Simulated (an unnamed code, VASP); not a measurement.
# One calculation of AlN, two programs

File POSCAR:

```
AlN
1.0
    3.1285881400      0.0000000000      0.0000000000
   -1.5642940700      2.7094368000      0.0000000000
    0.0000000000      0.0000000000      5.0169550000
Al N
2 2
Direct
    0.6666666700      0.3333333300      0.4992870000
    0.3333333300      0.6666666700      0.9992870000
    0.6666666700      0.3333333300      0.8807130000
    0.3333333300      0.6666666700      0.3807130000
```

The input INCAR.step1:

```
SYSTEM = AlN
ALGO = Normal ; EDIFF = 1E-4
ENCUT = 600 ; GGA = PE
ISMEAR = 0 ; LASPH = .True.
LCHARG = .False. ; LREAL = .False.
LWAVE = .True. ; NELM = 60
PREC = Accurate ; SIGMA = 0.02
```

Contents of INCAR.step2:

```
SYSTEM = AlN
ALGO = Normal ; EDIFF = 1E-6
EDIFFG = -0.005 ; ENCUT = 600
IBRION = 2 ; ISIF = 3
ISMEAR = 0 ; ISTART = 1
LASPH = .True. ; LCHARG = .False.
LMIXTAU = .True. ; LREAL = .False.
LWAVE = .False. ; METAGGA = R2SCAN
NELM = 60 ; NSW = 100
PREC = Accurate ; SIGMA = 0.02
```

Contents of KPOINTS:

```
k-points
0
Gamma
  12 12 6
  0 0 0
```

Input for the unnamed code:

```yaml
crystal:
  lattice:
    - [3.12858814, 0.0, 0.0]
    - [-1.56429407, 2.7094368, 0.0]
    - [0.0, 0.0, 5.016955]
  atoms:
    - { symbol: Al, position: [0.66666667, 0.33333333, 0.499287] }
    - { symbol: Al, position: [0.33333333, 0.66666667, 0.999287] }
    - { symbol: "N", position: [0.66666667, 0.33333333, 0.880713] }
    - { symbol: "N", position: [0.33333333, 0.66666667, 0.380713] }
basis:
  ecutwfc: 500
kpoints:
  mp_grid: { grid: [12, 12, 6] }
hamiltonian:
  xc: r2scan
scf:
  occupations: { method: gaussian, width: 0.02 }
output:
  forces: true
  stress: true
  eigenvalues: true
relax:
  adjacent_minimum: "off"
  f_tol: 0.005
  max_steps: 80
  cell: { stress_tol: 0.05 }
```

Alike in both runs: task relaxation of cell and atoms; functional r2SCAN; k mesh 12 × 12 × 6; occupations gaussian, width 0.02 eV; no spin polarisation.

```csv
,VASP,unnamed code
version,VASP 6.6.1,unnamed code
potentials or method,"VASP PAW PBE potentials, release 64 (Al, N)","scalar-relativistic, plane waves, PAW"
plane-wave cutoff (eV),600,500
valence electrons in the cell,16,16
```

VASP gave:

- gap on the k mesh at the Fermi level, each at its own relaxed structure (eV): 4.93
- relaxed volume (Å³/atom): 10.39
- relaxed length of the cell vector where the two differ most in proportion (Å): 4.976

Question: Estimate the unnamed code's values.

Answer: gap on the k mesh at the Fermi level, each at its own relaxed structure (eV): 4.88; relaxed volume (Å³/atom): 10.40; relaxed length of the cell vector where the two differ most in proportion (Å): 4.979.

VASP's potentials were made for PBE, not for r2SCAN.

Cost of the runs:

- unnamed code: 17 s of wall time on 8 threads of an AMD EPYC (Zen 3), started by `dft run input.yaml --threads 8 --pin off --max-ram 20480MiB --backend cpu --events-out ev --progress --plain --runs-dir out`.

Each run was timed once on a shared host, so it is rough. The unnamed code's time covers its whole relaxation, of 5 steps. The unnamed code was a development build.
